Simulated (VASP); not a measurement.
## GaN: single point with PBE

GaN, a slab with vacuum:

```
Ga N
1.0
     3.25937    0.00000    0.00000
    -1.62968    2.82269    0.00000
     0.00000    0.00000   21.32000
Ga N
1 1
Cartesian
  0.0000 1.8818 13.6463
  0.0000 0.0000 13.6938
```

```json
{
 "Program": "VASP 6.6.1",
 "Task": "single point",
 "Functional": "PBE",
 "Potentials or basis": "VASP PAW PBE potentials, release 64 (Ga_d, N)",
 "Cutoff": "520 eV",
 "k mesh": "12 × 12 × 1",
 "Occupations": "gaussian, width 0.04 eV",
 "Spin": "no spin polarisation"
}
```

```yaml
Largest_force: 0.176 eV/Å
Band_gap_on_the_k_mesh: 1.88 eV (least direct gap 2.29 eV)
```

Forces in eV/Å, atoms in the order of the input:
```
Ga   0.000  0.000  0.176
N    0.000  0.000 -0.176
```

Levels at points of the mesh, in eV from the valence-band top:
| k point | band 6 | band 7 | band 8 | band 9 | band 10 | band 11 | band 12 | band 13 |
| --- | --- | --- | --- | --- | --- | --- | --- | --- |
| (0.00, 0.00, 0.00) | -12.54 | -2.44 | -0.41 | -0.41 | 1.88 | 4.73 | 5.12 | 5.56 |
| (0.50, 0.00, 0.00) | -11.37 | -5.99 | -2.07 | -0.32 | 4.60 | 4.96 | 8.08 | 9.05 |

It took 91 s on 1 thread of Intel(R) Xeon(R) Processor (Emerald Rapids), on a shared host, peak memory 0.31 GiB.
